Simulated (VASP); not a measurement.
# Mg2C3 (P-3m1) in VASP: single point with PBE

Aim: the single point of Mg2C3 with PBE.

Everything below comes from runs of VASP 6.6.1. Logs are shortened: lines on timing, memory, paths and dates and some standing lists are left out, and cuts for length are marked.

## 1. The cell of the first run

The structure is trigonal, space group P-3m1 (No. 164). The conventional cell has a = 3.704 Å, b = 3.704 Å, c = 6.775 Å, α = 90.00°, β = 90.00°, γ = 120.00°. Within 2.9 Å of Mg (site symmetry 3m) lie 6 C at 2.16 to 2.68 Å. Within 1.8 Å of C (site symmetry 3m) lie 1 C at 1.34 Å. Within 1.8 Å of C (site symmetry -3m) lie 2 C at 1.34 Å.

The cell was generated, and may not be a known phase.

## 2. Single point, PBE

INCAR

```
ALGO = Normal
EDIFF = 1E-6
ENCUT = 600
GGA = PE
GGA_COMPAT = False
ISIF = 2
ISMEAR = 0
LASPH = True
LCHARG = False
LREAL = False
LWAVE = False
NBANDS = 16
NELM = 120
PREC = Accurate
SIGMA = 0.2
```

KPOINTS

```
k-points
0
Gamma
  5 5 3
```

POSCAR

```
Mg2C3
1.0
    3.7040460614      0.0000000000      0.0000000000
   -1.8520230307      3.2077979859      0.0000000000
    0.0000000000      0.0000000000      6.7752324943
Mg C
2 3
Direct
    0.3333333333      0.6666666667      0.2380099659
    0.6666666667      0.3333333333      0.7619900341
    0.0000000000      0.0000000000      0.8024421899
    0.0000000000      0.0000000000      0.1975578101
    0.0000000000      0.0000000000      0.0000000000
```

Potentials or basis: VASP PAW PBE potentials, release 64 (Mg, C).

Run with:

```bash
$ cat potpaw_PBE.64/Mg/POTCAR potpaw_PBE.64/C/POTCAR > POTCAR
$ mpirun -np 1 vasp_std > vasp.out
```

OUTCAR:

```text
EDIFF = 1E-6
   ENCUT = 600
   GGA = PE
   ISIF = 2
   ISMEAR = 0
   LASPH = True
   LREAL = False
   NELM = 120
   PREC = Accurate

 ion  position               nearest neighbor table
   1  0.333  0.667  0.238-   4 2.16   4 2.16   4 2.16   5 2.68   5 2.68   5 2.68
   2  0.667  0.333  0.762-   3 2.16   3 2.16   3 2.16   5 2.68   5 2.68   5 2.68
   3  0.000  0.000  0.802-   5 1.34   2 2.16   2 2.16   2 2.16
   4  0.000  0.000  0.198-   5 1.34   1 2.16   1 2.16   1 2.16
   5  0.000  0.000  0.000-   3 1.34   4 1.34   1 2.68   2 2.68   1 2.68   2 2.68   2 2.68   1 2.68

  LATTYP: Found a hexagonal cell.
 ALAT       =     3.7040460614
 C/A-ratio  =     1.8291436937

  Lattice vectors:

 A1 = (   3.7040460614,   0.0000000000,   0.0000000000)
 A2 = (  -1.8520230307,   3.2077979859,   0.0000000000)
 A3 = (   0.0000000000,   0.0000000000,   6.7752324943)

Analysis of symmetry for initial positions (statically):
=====================================================================
 Subroutine PRICEL returns:
 Original cell was already a primitive cell.

 Routine SETGRP: Setting up the symmetry group for a
 hexagonal supercell.

 Subroutine GETGRP returns: Found 12 space group operations
 (whereof 12 operations were pure point group operations)
 out of a pool of 24 trial point group operations.

The static configuration has the point symmetry D_3d.

Analysis of symmetry for dynamics (positions and initial velocities):
=====================================================================
 Subroutine PRICEL returns:
 Original cell was already a primitive cell.

 Routine SETGRP: Setting up the symmetry group for a
 hexagonal supercell.

 Subroutine GETGRP returns: Found 12 space group operations
 (whereof 12 operations were pure point group operations)
 out of a pool of 24 trial point group operations.

The dynamic configuration has the point symmetry D_3d.

 Subroutine INISYM returns: Found 12 space group operations
 (whereof 12 operations are pure point group operations),
 and found     1 'primitive' translations

----------------------------------------------------------------------------------------

                                     Primitive cell

  volume of cell :      80.5022

  direct lattice vectors                    reciprocal lattice vectors
     3.704046061  0.000000000  0.000000000     0.269975044  0.155870165  0.000000000
    -1.852023031  3.207797986  0.000000000     0.000000000  0.311740329  0.000000000
     0.000000000  0.000000000  6.775232494     0.000000000  0.000000000  0.147596411

  length of vectors
     3.704046061  3.704046061  6.775232494     0.311740329  0.311740329  0.147596411

  position of ions in fractional coordinates (direct lattice)
     0.333333333  0.666666667  0.238009966
     0.666666667  0.333333333  0.761990034
     0.000000000  0.000000000  0.802442190
     0.000000000  0.000000000  0.197557810
     0.000000000  0.000000000  0.000000000

  ion indices of the primitive-cell ions
   primitive index   ion index
                 1           1
                 2           2
                 3           3
                 4           4
                 5           5

----------------------------------------------------------------------------------------

 KPOINTS: k-points

Automatic generation of k-mesh.
 Grid dimensions read from file:
 generate k-points for:    5    5    3

 Generating k-lattice:

  Cartesian coordinates                     Fractional coordinates (reciprocal lattice)
     0.053995009  0.031174033  0.000000000     0.200000000 -0.000000000  0.000000000
     0.000000000  0.062348066  0.000000000     0.000000000  0.200000000  0.000000000
     0.000000000  0.000000000  0.049198804     0.000000000  0.000000000  0.333333333

  Length of vectors
     0.062348066  0.062348066  0.049198804

  Shift w.r.t. Gamma in fractional coordinates (k-lattice)
     0.000000000  0.000000000  0.000000000

 Subroutine IBZKPT returns following result:
 ===========================================

 Found     12 irreducible k-points:

 Following reciprocal coordinates:
            Coordinates               Weight
  0.000000  0.000000  0.000000      1.000000
  0.200000  0.000000  0.000000      6.000000
  0.400000  0.000000  0.000000      6.000000
  0.200000  0.200000  0.000000      6.000000
  0.400000  0.200000  0.000000      6.000000
  0.000000  0.000000  0.333333      2.000000
  0.200000  0.000000  0.333333      6.000000
  0.000000  0.200000  0.333333      6.000000
  0.400000  0.000000  0.333333      6.000000
  0.000000  0.400000  0.333333      6.000000
  0.200000  0.200000  0.333333     12.000000
  0.400000  0.200000  0.333333     12.000000
   k-points           NKPTS =     12   k-points in BZ     NKDIM =     12   number of bands    NBANDS=     16
   number of dos      NEDOS =    301   number of ions     NIONS =      5
   total plane-waves  NPLWV =  48600
   dimension x,y,z NGX =    30 NGY =   30 NGZ =   54
   dimension x,y,z NGXF=    60 NGYF=   60 NGZF=  108
   ions per type =               2   3
   NGX,Y,Z   is equivalent  to a cutoff of  13.46, 13.46, 13.25 a.u.
   NGXF,Y,Z  is equivalent  to a cutoff of  26.93, 26.93, 26.50 a.u.
 SYSTEM =  unknown system
   PREC   = accura    normal or accurate (medium, high low for compatibility)
   ISTART =      0    job   : 0-new  1-cont  2-samecut
   ICHARG =      2    charge: 1-file 2-atom 10-const
   ISPIN  =      1    spin polarized calculation?
   LNONCOLLINEAR =      F non collinear calculations
   LSORBIT =      F    spin-orbit coupling
   LASPH  =      T    aspherical Exc in radial PAW
   ENCUT  =  600.0 eV  44.10 Ry    6.64 a.u.   7.40  7.40 13.53*2*pi/ulx,y,z
   NELM   =    120;   NELMIN=  2; NELMDL= -5     # of ELM steps
   EDIFF  = 0.1E-05   stopping-criterion for ELM
   LREAL  =      F    real-space projection
   EDIFFG = 0.1E-04   stopping-criterion for IOM
   NSW    =      0    number of steps for IOM
   IBRION =     -1    ionic relax: 0-MD 1-quasi-New 2-CG
   NFREE  =      0    steps in history (QN), initial steepest desc. (CG)
   ISIF   =      2    stress and relaxation
   ISYM   =      2    0-nonsym 1-usesym 2-fastsym
   POTIM  = 0.5000    time-step for ionic-motion
   TEBEG  =    0.0;   TEEND  =   0.0 temperature during run
   PSTRESS=    0.0 pullay stress
   NELECT =      16.0000    total number of electrons
   NUPDOWN=      -1.0000    fix difference up-down
   EMIN   =  10.00;   EMAX   =-10.00  energy-range for DOS
   EFERMI =   0.00;   METHOD = LEGACY
   ISMEAR =     0;   SIGMA  =   0.20  broadening in eV -4-tet -1-fermi 0-gaus
   EFERMI_NEDOS =   21; number of points for ismear=-14 and -15
   IALGO  =     38    algorithm
   IMIX   =      4    mixing-type and parameters
     AMIX     =   0.40;   BMIX     =  1.00
     AMIX_MAG =   1.60;   BMIX_MAG =  1.00
  volume/ion in A,a.u.               =      16.10       108.65
  Fermi-wavevector in a.u.,A,eV,Ry     =   0.955386  1.805418 12.418892  0.912763
  Thomas-Fermi vector in A             =   2.084219
   LORBIT       =      0    0 simple, 1 ext, 2 COOP (PROOUT), +10 PAW based schemes
   GGA     = PE    functional components
   LHFCALC =     F    Hartree Fock is set to
   AEXX    =    0.0000 exact exchange contribution
   IVDW    =     0    specifies the selected vdW correction
   LEPSILON=     F    determine dielectric tensor
   LRPA    =     F    only Hartree local field effects (RPA)
 non-spin polarized calculation
 Gauss-broadening in eV      SIGMA  =   0.20
  energy-cutoff  :      600.00
  volume of cell :       80.50
 maximum number of plane-waves:      2709
 NGX is ok and might be reduce to    30
   NGX = 15   NGY = 15   NGZ = 27

 number of electron      16.0000001 magnetization

 Free energy of the ion-electron system (eV)
  ---------------------------------------------------
  ext. energy  EPLUGINS =         0.00000000
  ---------------------------------------------------
  free energy    TOTEN  =       -28.52620135 eV

  energy without entropy =      -28.52598453  energy(sigma->0) =      -28.52609294

 E-fermi :   2.6826     XC(G=0):  -8.3481

 val. band max:        2.2821881830   @ k =   0.0000   0.0000   0.0000
 cond. band min:       3.1038355534   @ k =   0.4000   0.0000   0.0000
 fundamental gap:      0.8216473704
 Fermi energy:         2.6825738836

 k-point     1 :       0.0000    0.0000    0.0000
  band No.  band energies     occupation
      1     -13.2666      2.00000
      2      -9.9505      2.00000
      3      -3.6809      2.00000
      4      -1.6256      2.00000
      5      -1.6007      2.00000
      6      -1.6007      2.00000
[... 8 lines left out ...]
     15      10.0202      0.00000
     16      11.3155      0.00000

 k-point     2 :       0.2000    0.0000    0.0000
  band No.  band energies     occupation
      1     -13.1272      2.00000
      2      -9.8304      2.00000
      3      -3.4907      2.00000
      4      -2.3540      2.00000
      5      -1.7679      2.00000
      6      -1.4640      2.00000
[... 8 lines left out ...]
     15      10.8078      0.00000
     16      11.0690      0.00000

 k-point     3 :       0.4000    0.0000    0.0000
  band No.  band energies     occupation
      1     -12.8825      2.00000
      2      -9.6249      2.00000
      3      -3.8142      2.00000
      4      -2.5128      2.00000
      5      -2.0158      2.00000
      6      -0.9768      2.00000
[... 8 lines left out ...]
     15       9.8324      0.00000
     16      10.5542      0.00000

 k-point     4 :       0.2000    0.2000    0.0000
  band No.  band energies     occupation
      1     -12.9323      2.00000
      2      -9.6662      2.00000
      3      -3.5379      2.00000
      4      -2.5254      2.00000
      5      -2.2756      2.00000
      6      -1.1346      2.00000
[... 8 lines left out ...]
     15      10.4491      0.00000
     16      10.5860      0.00000

 k-point     5 :       0.4000    0.2000    0.0000
  band No.  band energies     occupation
      1     -12.8041      2.00000
      2      -9.5608      2.00000
      3      -3.6971      2.00000
      4      -2.7215      2.00000
      5      -2.2763      2.00000
      6      -0.6588      2.00000
[... 8 lines left out ...]
     15      10.0603      0.00000
     16      10.3111      0.00000

 k-point     6 :       0.0000    0.0000    0.3333
  band No.  band energies     occupation
      1     -13.2621      2.00000
      2      -9.9749      2.00000
      3      -3.2610      2.00000
      4      -2.2066      2.00000
      5      -1.5950      2.00000
      6      -1.5950      2.00000
[... 8 lines left out ...]
     15      10.1871      0.00000
     16      10.2062      0.00000

 k-point     7 :       0.2000    0.0000    0.3333
  band No.  band energies     occupation
      1     -13.1234      2.00000
      2      -9.8504      2.00000
      3      -3.1573      2.00000
      4      -2.3265      2.00000
      5      -1.9589      2.00000
      6      -1.7610      2.00000
[... 8 lines left out ...]
     15       9.5404      0.00000
     16      11.1363      0.00000

 k-point     8 :       0.0000    0.2000    0.3333
  band No.  band energies     occupation
      1     -13.1234      2.00000
      2      -9.8504      2.00000
      3      -3.1535      2.00000
      4      -2.3436      2.00000
      5      -1.9456      2.00000
      6      -1.7610      2.00000
[... 8 lines left out ...]
     15       9.9977      0.00000
     16      11.0453      0.00000

 k-point     9 :       0.4000    0.0000    0.3333
  band No.  band energies     occupation
      1     -12.8801      2.00000
      2      -9.6373      2.00000
      3      -3.7649      2.00000
      4      -2.2341      2.00000
      5      -2.0075      2.00000
      6      -1.3917      2.00000
[... 8 lines left out ...]
     15       9.8216      0.00000
     16      11.9752      0.00000

 k-point    10 :       0.0000    0.4000    0.3333
  band No.  band energies     occupation
      1     -12.8802      2.00000
      2      -9.6372      2.00000
      3      -3.7624      2.00000
      4      -2.2486      2.00000
      5      -2.0075      2.00000
      6      -1.3775      2.00000
[... 8 lines left out ...]
     15       9.9190      0.00000
     16      11.9287      0.00000

 k-point    11 :       0.2000    0.2000    0.3333
  band No.  band energies     occupation
      1     -12.9296      2.00000
      2      -9.6801      2.00000
      3      -3.4407      2.00000
      4      -2.2984      2.00000
      5      -2.2602      2.00000
      6      -1.5687      2.00000
[... 8 lines left out ...]
     15      10.2331      0.00000
     16      11.2383      0.00000

 k-point    12 :       0.4000    0.2000    0.3333
  band No.  band energies     occupation
      1     -12.8021      2.00000
      2      -9.5708      2.00000
      3      -3.6639      2.00000
      4      -2.6887      2.00000
      5      -2.0342      2.00000
      6      -0.9974      2.00000
[... 8 lines left out ...]
     15       9.8231      0.00000
     16      11.4740      0.00000

------------------------ aborting loop because EDIFF is reached ----------------------------------------

  FORCE on cell =-STRESS in cart. coord.  units (eV):
  Direction    XX          YY          ZZ          XY          YZ          ZX
  --------------------------------------------------------------------------------------
  -------------------------------------------------------------------------------------
  Total       -0.0809876     -0.0809876      0.3145628      0.0000000     -0.0000000      0.0000000
  in kB       -1.6118384     -1.6118384      6.2605184      0.0000000     -0.0000000      0.0000000
  external PRESSURE =       1.0122805 kB  Pullay stress =       0.0000000 kB

 VOLUME and BASIS-vectors are now :
 -----------------------------------------------------------------------------
  energy-cutoff  :      600.00
  volume of cell :       80.50
      direct lattice vectors                 reciprocal lattice vectors
     3.704046061  0.000000000  0.000000000     0.269975044  0.155870165  0.000000000
    -1.852023031  3.207797986  0.000000000     0.000000000  0.311740329  0.000000000
     0.000000000  0.000000000  6.775232494     0.000000000  0.000000000  0.147596411

 POSITION                                       TOTAL-FORCE (eV/Angst)
 -----------------------------------------------------------------------------------
     -0.00000      2.13853      1.61257         0.000000      0.000000      0.002355
      1.85202      1.06927      5.16266        -0.000000      0.000000     -0.002355
      0.00000      0.00000      5.43673         0.000000     -0.000000     -0.114344
      0.00000      0.00000      1.33850        -0.000000      0.000000      0.114344
      0.00000      0.00000      0.00000        -0.000000      0.000000      0.000000
 -----------------------------------------------------------------------------------
    total drift:                                0.000000     -0.000000      0.000000

  FREE ENERGIE OF THE ION-ELECTRON SYSTEM (eV)
  ---------------------------------------------------
  free  energy   TOTEN  =       -28.5262013494 eV

  energy  without entropy=      -28.5259845265  energy(sigma->0) =      -28.52609294
```

Wall time 32 s (1 thread of Intel Xeon 8481C, shared host); peak memory 0.21 GiB.

What came out:

- Free energy: -28.5262 eV
- Pressure: 0.1 GPa
- Largest force: 0.114 eV/Å
- Band gap on the k mesh: 0.82 eV (least direct gap 1.25 eV)

Forces in eV/Å, atoms in the order of the input:
```
Mg   0.000  0.000  0.002
Mg   0.000  0.000 -0.002
C    0.000  0.000 -0.114
C    0.000  0.000  0.114
C    0.000  0.000  0.000
```

Stress tensor (GPa, compression positive):
```
-0.16  0.00  0.00
 0.00 -0.16  0.00
 0.00  0.00  0.63
```

A k mesh can miss the band edges.
